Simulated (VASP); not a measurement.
# InAs in VASP: a series of runs

The runs below take InAs through single point, with PBE+D3(BJ).

Everything below comes from runs of VASP 6.6.1. Logs are shortened: lines on timing, memory, paths and dates and some standing lists are left out, and cuts for length are marked.

## 1. The cell of the first run

The cell holds a slab with vacuum, 4 atoms: a = 4.335 Å, b = 4.335 Å, c = 18.839 Å, α = 90.00°, β = 90.00°, γ = 120.00°.

## 2. Single point, PBE+D3(BJ)

INCAR

```
PREC = Accurate ; ENCUT = 400
EDIFF = 1E-6 ; ISMEAR = 0
SIGMA = 0.05 ; LREAL = F
LASPH = T ; NELM = 120
ALGO = Normal ; ISIF = 2
LWAVE = F ; LCHARG = F
LDIPOL = T ; IDIPOL = 3
DIPOL = 0.5 0.5 0.374 ; GGA = PE
IVDW = 12 ; NBANDS = 26
GGA_COMPAT = F ; NELMDL = -8
```

KPOINTS

```
regular mesh
0
Gamma
  6 6 1
```

POSCAR

```
InAs
1.0
    4.3353547912      0.0000000000      0.0000000000
   -2.1676773956      3.7545273836      0.0000000000
    0.0000000000      0.0000000000     18.8390652132
In As
2 2
Direct
    0.3333333333      0.6666666667      0.2744049425
    0.0000000000      1.0000000000      0.5084681806
    0.6666666667      0.3333333333      0.2388653550
    0.3333333333      0.6666666667      0.4729285931
```

Potentials or basis: VASP PAW PBE potentials, release 64 (In_d, As).

Started as:

```bash
$ cat potpaw_PBE.64/In_d/POTCAR potpaw_PBE.64/As/POTCAR > POTCAR
$ mpirun -np 1 vasp_std > vasp.out
```

OUTCAR:

```text
PREC = Accurate
   ENCUT = 400
   EDIFF = 1E-6
   ISMEAR = 0
   LREAL = F
   LASPH = T
   NELM = 120
   ISIF = 2
   GGA = PE
   IVDW = 12
   NELMDL = -8
 IVDW          = 12

 ion  position               nearest neighbor table
   1  0.333  0.667  0.274-   3 2.59   3 2.59   3 2.59
   2  0.000  0.000  0.508-   4 2.59   4 2.59   4 2.59
   3  0.667  0.333  0.239-   1 2.59   1 2.59   1 2.59
   4  0.333  0.667  0.473-   2 2.59   2 2.59   2 2.59

  LATTYP: Found a hexagonal cell.
 ALAT       =     4.3353547912
 C/A-ratio  =     4.3454494777

  Lattice vectors:

 A1 = (   4.3353547912,   0.0000000000,   0.0000000000)
 A2 = (  -2.1676773956,   3.7545273836,   0.0000000000)
 A3 = (   0.0000000000,   0.0000000000,  18.8390652132)

Analysis of symmetry for initial positions (statically):
=====================================================================
 Subroutine PRICEL returns:
 Original cell was already a primitive cell.

 Routine SETGRP: Setting up the symmetry group for a
 hexagonal supercell.

 Subroutine GETGRP returns: Found  6 space group operations
 (whereof  6 operations were pure point group operations)
 out of a pool of 24 trial point group operations.

The static configuration has the point symmetry C_3v.

Analysis of symmetry for dynamics (positions and initial velocities):
=====================================================================
 Subroutine PRICEL returns:
 Original cell was already a primitive cell.

 Routine SETGRP: Setting up the symmetry group for a
 hexagonal supercell.

 Subroutine GETGRP returns: Found  6 space group operations
 (whereof  6 operations were pure point group operations)
 out of a pool of 24 trial point group operations.

The dynamic configuration has the point symmetry C_3v.

 Subroutine INISYM returns: Found  6 space group operations
 (whereof  6 operations are pure point group operations),
 and found     1 'primitive' translations

----------------------------------------------------------------------------------------

                                     Primitive cell

  volume of cell :     306.6474

  direct lattice vectors                    reciprocal lattice vectors
     4.335354791  0.000000000  0.000000000     0.230661629  0.133172554  0.000000000
    -2.167677396  3.754527384  0.000000000     0.000000000  0.266345108  0.000000000
     0.000000000  0.000000000 18.839065213     0.000000000  0.000000000  0.053081190

  length of vectors
     4.335354791  4.335354791 18.839065213     0.266345108  0.266345108  0.053081190

  position of ions in fractional coordinates (direct lattice)
     0.333333333  0.666666667  0.274404942
     0.000000000  0.000000000  0.508468181
     0.666666667  0.333333333  0.238865355
     0.333333333  0.666666667  0.472928593

  ion indices of the primitive-cell ions
   primitive index   ion index
                 1           1
                 2           2
                 3           3
                 4           4

----------------------------------------------------------------------------------------

 KPOINTS: regular mesh

Automatic generation of k-mesh.
 Grid dimensions read from file:
 generate k-points for:    6    6    1

 Generating k-lattice:

  Cartesian coordinates                     Fractional coordinates (reciprocal lattice)
     0.038443605  0.022195426  0.000000000     0.166666667 -0.000000000  0.000000000
     0.000000000  0.044390851  0.000000000     0.000000000  0.166666667  0.000000000
     0.000000000  0.000000000  0.053081190     0.000000000  0.000000000  1.000000000

  Length of vectors
     0.044390851  0.044390851  0.053081190

  Shift w.r.t. Gamma in fractional coordinates (k-lattice)
     0.000000000  0.000000000  0.000000000

 Subroutine IBZKPT returns following result:
 ===========================================

 Found      7 irreducible k-points:

 Following reciprocal coordinates:
            Coordinates               Weight
  0.000000  0.000000  0.000000      1.000000
  0.166667  0.000000  0.000000      6.000000
  0.333333  0.000000  0.000000      6.000000
  0.500000  0.000000  0.000000      3.000000
  0.166667  0.166667  0.000000      6.000000
  0.333333  0.166667  0.000000     12.000000
  0.333333  0.333333  0.000000      2.000000
   k-points           NKPTS =      7   k-points in BZ     NKDIM =      7   number of bands    NBANDS=     26
   number of dos      NEDOS =    301   number of ions     NIONS =      4
   total plane-waves  NPLWV =  98784
   dimension x,y,z NGX =    28 NGY =   28 NGZ =  126
   dimension x,y,z NGXF=    56 NGYF=   56 NGZF=  252
   ions per type =               2   2
   NGX,Y,Z   is equivalent  to a cutoff of  10.74, 10.74, 11.12 a.u.
   NGXF,Y,Z  is equivalent  to a cutoff of  21.47, 21.47, 22.24 a.u.
 SYSTEM =  unknown system
   PREC   = accura    normal or accurate (medium, high low for compatibility)
   ISTART =      0    job   : 0-new  1-cont  2-samecut
   ICHARG =      2    charge: 1-file 2-atom 10-const
   ISPIN  =      1    spin polarized calculation?
   LNONCOLLINEAR =      F non collinear calculations
   LSORBIT =      F    spin-orbit coupling
   LASPH  =      T    aspherical Exc in radial PAW
   ENCUT  =  400.0 eV  29.40 Ry    5.42 a.u.   7.07  7.07 30.72*2*pi/ulx,y,z
   NELM   =    120;   NELMIN=  2; NELMDL= -8     # of ELM steps
   EDIFF  = 0.1E-05   stopping-criterion for ELM
   LREAL  =      F    real-space projection
   EDIFFG = 0.1E-04   stopping-criterion for IOM
   NSW    =      0    number of steps for IOM
   IBRION =     -1    ionic relax: 0-MD 1-quasi-New 2-CG
   NFREE  =      0    steps in history (QN), initial steepest desc. (CG)
   ISIF   =      2    stress and relaxation
   ISYM   =      2    0-nonsym 1-usesym 2-fastsym
   POTIM  = 0.5000    time-step for ionic-motion
   TEBEG  =    0.0;   TEEND  =   0.0 temperature during run
   PSTRESS=    0.0 pullay stress
   NELECT =      36.0000    total number of electrons
   NUPDOWN=      -1.0000    fix difference up-down
   EMIN   =  10.00;   EMAX   =-10.00  energy-range for DOS
   EFERMI =   0.00;   METHOD = LEGACY
   ISMEAR =     0;   SIGMA  =   0.05  broadening in eV -4-tet -1-fermi 0-gaus
   EFERMI_NEDOS =   21; number of points for ismear=-14 and -15
   IALGO  =     38    algorithm
   IMIX   =      4    mixing-type and parameters
     AMIX     =   0.40;   BMIX     =  1.00
     AMIX_MAG =   1.60;   BMIX_MAG =  1.00
  volume/ion in A,a.u.               =      76.66       517.34
  Fermi-wavevector in a.u.,A,eV,Ry     =   0.801609  1.514821  8.742790  0.642577
  Thomas-Fermi vector in A             =   1.909129
   LORBIT       =      0    0 simple, 1 ext, 2 COOP (PROOUT), +10 PAW based schemes
   GGA     = PE    functional components
   LHFCALC =     F    Hartree Fock is set to
   AEXX    =    0.0000 exact exchange contribution
   IVDW    =    12    specifies the selected vdW correction
   LEPSILON=     F    determine dielectric tensor
   LRPA    =     F    only Hartree local field effects (RPA)
 non-spin polarized calculation
 Gauss-broadening in eV      SIGMA  =   0.05
  energy-cutoff  :      400.00
  volume of cell :      306.65
 maximum number of plane-waves:      5613
   NGX = 15   NGY = 15   NGZ = 61

 number of electron      36.0000006 magnetization

 dipolmoment           0.000000      0.000000     -0.172549 electrons x Angstroem

 Free energy of the ion-electron system (eV)
  ---------------------------------------------------
  ext. energy  EPLUGINS =         0.00000000
  ---------------------------------------------------
  free energy    TOTEN  =       -13.93286030 eV

  energy without entropy =      -13.93094717  energy(sigma->0) =      -13.93190374

 E-fermi :  -1.2610     XC(G=0):  -4.1605

 val. band max:       -1.2934730344   @ k =   0.0000   0.0000   0.0000
 cond. band min:      -1.2506808855   @ k =   0.0000   0.0000   0.0000
 fundamental gap:      0.0427921489
 Fermi energy:        -1.2610083655

 k-point     1 :       0.0000    0.0000    0.0000
  band No.  band energies     occupation
      1     -16.2860      2.00000
      2     -16.1731      2.00000
      3     -16.1731      2.00000
      4     -16.0875      2.00000
      5     -16.0875      2.00000
      6     -15.3615      2.00000
[... 18 lines left out ...]
     25       3.0709      0.00000
     26       3.6808      0.00000

 k-point     2 :       0.1667    0.0000    0.0000
  band No.  band energies     occupation
      1     -16.2823      2.00000
      2     -16.1820      2.00000
      3     -16.1682      2.00000
      4     -16.0917      2.00000
      5     -16.0790      2.00000
      6     -15.3601      2.00000
[... 18 lines left out ...]
     25       3.5499      0.00000
     26       3.6045      0.00000

 k-point     3 :       0.3333    0.0000    0.0000
  band No.  band energies     occupation
      1     -16.2873      2.00000
      2     -16.1880      2.00000
      3     -16.1621      2.00000
      4     -16.0992      2.00000
      5     -16.0581      2.00000
      6     -15.3701      2.00000
[... 18 lines left out ...]
     25       4.4178      0.00000
     26       4.8163      0.00000

 k-point     4 :       0.5000    0.0000    0.0000
  band No.  band energies     occupation
      1     -16.2954      2.00000
      2     -16.1858      2.00000
      3     -16.1605      2.00000
      4     -16.1025      2.00000
      5     -16.0460      2.00000
      6     -15.3800      2.00000
[... 18 lines left out ...]
     25       5.0232      0.00000
     26       5.0631      0.00000

 k-point     5 :       0.1667    0.1667    0.0000
  band No.  band energies     occupation
      1     -16.2818      2.00000
      2     -16.1894      2.00000
      3     -16.1640      2.00000
      4     -16.0963      2.00000
      5     -16.0657      2.00000
      6     -15.3633      2.00000
[... 18 lines left out ...]
     25       3.5044      0.00000
     26       4.3157      0.00000

 k-point     6 :       0.3333    0.1667    0.0000
  band No.  band energies     occupation
      1     -16.2872      2.00000
      2     -16.1881      2.00000
      3     -16.1633      2.00000
      4     -16.0998      2.00000
      5     -16.0526      2.00000
      6     -15.3719      2.00000
[... 18 lines left out ...]
     25       4.4285      0.00000
     26       4.7956      0.00000

 k-point     7 :       0.3333    0.3333    0.0000
  band No.  band energies     occupation
      1     -16.2830      2.00000
      2     -16.1881      2.00000
      3     -16.1657      2.00000
      4     -16.0980      2.00000
      5     -16.0548      2.00000
      6     -15.3686      2.00000
[... 18 lines left out ...]
     25       4.4785      0.00000
     26       4.7238      0.00000

------------------------ aborting loop because EDIFF is reached ----------------------------------------

 vacuum level on the upper side and lower side of the slab       (xc-potential included)        -0.937         0.916

 Edisp (eV)   -0.73005

 E8    (eV) :    -0.3473

  FORCE on cell =-STRESS in cart. coord.  units (eV):
  Direction    XX          YY          ZZ          XY          YZ          ZX
  --------------------------------------------------------------------------------------
  -------------------------------------------------------------------------------------
  Total       0.20564     0.20564    -1.17392    -0.00000     0.00000     0.00000
  in kB       1.07441     1.07441    -6.13353    -0.00000     0.00000     0.00000
  external pressure =       -1.33 kB  Pullay stress =        0.00 kB

 VOLUME and BASIS-vectors are now :
 -----------------------------------------------------------------------------
  energy-cutoff  :      400.00
  volume of cell :      306.65
      direct lattice vectors                 reciprocal lattice vectors
     4.335354791  0.000000000  0.000000000     0.230661629  0.133172554  0.000000000
    -2.167677396  3.754527384  0.000000000     0.000000000  0.266345108  0.000000000
     0.000000000  0.000000000 18.839065213     0.000000000  0.000000000  0.053081190

 POSITION                                       TOTAL-FORCE (eV/Angst)
 -----------------------------------------------------------------------------------
     -0.00000      2.50302      5.16953         0.000000     -0.000000      0.342896
      0.00000      0.00000      9.57907         0.000000      0.000000     -0.092717
      2.16768      1.25151      4.50000         0.000000     -0.000000     -0.048374
     -0.00000      2.50302      8.90953        -0.000000      0.000000     -0.201806
 -----------------------------------------------------------------------------------
    total drift:                                0.000000     -0.000000     -0.001166

  FREE ENERGIE OF THE ION-ELECTRON SYSTEM (eV)
  ---------------------------------------------------
  free  energy   TOTEN  =       -14.6629059339 eV

  energy  without entropy=      -14.6609928024  energy(sigma->0) =      -14.66194937

 vacuum level on the upper side and lower side of the slab         2.263         4.182
```

Run time: 83 s. Hardware: 1 thread of Intel Xeon 8481C, shared host; peak memory 0.31 GiB.

What came out:

* Free energy: -14.6629 eV
* Largest force: 0.343 eV/Å
* Band gap on the k mesh: 0.04 eV
* Dispersion energy per atom: -0.183 eV

Forces in eV/Å, atoms in the order of the input:
```
In   0.000  0.000  0.343
In   0.000  0.000 -0.093
As   0.000  0.000 -0.048
As   0.000  0.000 -0.202
```

Levels at points of the mesh, in eV from the valence-band top:
```tsv
k point	band 14	band 15	band 16	band 17	band 18	band 19	band 20	band 21	band 22	band 23
(0.00, 0.00, 0.00)	-2.14	-0.94	-0.94	0.00	0.00	0.04	0.86	2.20	3.95	4.07
(0.50, 0.00, 0.00)	-5.03	-2.17	-1.59	-1.24	-0.48	0.79	1.71	1.97	2.87	4.91
```

Caveat: semilocal functionals underestimate gaps, and a narrow one can read as zero; spin-orbit coupling is left out, which moves the levels of the heavy elements.

## 3. Single point, PBE+D3(BJ) (layers slid over each other)

INCAR

```
SYSTEM = InAs
  ALGO = Normal
  DIPOL = 0.5 0.5 0.374
  EDIFF = 1E-6
  ENCUT = 400
  GGA = PE
  GGA_COMPAT = .FALSE.
  IDIPOL = 3
  ISIF = 2
  ISMEAR = 0
  IVDW = 12
  LASPH = .TRUE.
  LCHARG = .FALSE.
  LDIPOL = .TRUE.
  LREAL = .FALSE.
  LWAVE = .FALSE.
  NBANDS = 26
  NELM = 120
  NELMDL = -8
  PREC = Accurate
  SIGMA = 0.05
```

KPOINTS

```
k-points
0
G
  6 6 1
  0 0 0
```

POSCAR

```
InAs
1.0
    4.3353547912      0.0000000000      0.0000000000
   -2.1676773956      3.7545273836      0.0000000000
    0.0000000000      0.0000000000     18.8390652132
In As
2 2
Direct
    0.3333333333      0.6666666667      0.2744049425
    0.3333333333      1.6666666667      0.5084681806
    0.6666666667      0.3333333333      0.2388653550
    0.6666666667      1.3333333333      0.4729285931
```

Potentials or basis: VASP PAW PBE potentials, release 64 (In_d, As).

Started as:

```bash
$ cat potpaw_PBE.64/In_d/POTCAR potpaw_PBE.64/As/POTCAR > POTCAR
$ mpirun -np 1 vasp_std > vasp.out
```

Wall time 80 s (1 thread of Intel Xeon 8481C, shared host); peak memory 0.31 GiB.

The run converged. Its results:

```
Free energy                : -14.5095 eV
Largest force              : 0.075 eV/Å
Band gap on the k mesh     : 0.08 eV (least direct gap 0.20 eV)
Dispersion energy per atom : -0.183 eV
```

Forces in eV/Å, atoms in the order of the input:
```
In   0.000  0.000  0.061
In   0.000  0.000  0.072
As   0.000  0.000 -0.059
As   0.000  0.000 -0.075
```

Levels at points of the mesh, in eV from the valence-band top:
```
           k point  band 14  band 15  band 16  band 17  band 18  band 19  band 20  band 21  band 22  band 23
(0.00, 0.00, 0.00)    -2.29    -0.82    -0.82    -0.12    -0.12     0.08     0.73     2.42     3.96     4.16
(0.50, 0.00, 0.00)    -5.13    -2.06    -1.46    -1.36    -0.43     0.74     1.43     2.15     2.69     5.00
```

Caveat: the cell differs from its parent crystal (layers slid over each other); semilocal functionals underestimate gaps, and a narrow one can read as zero; spin-orbit coupling is left out, which moves the levels of the heavy elements.
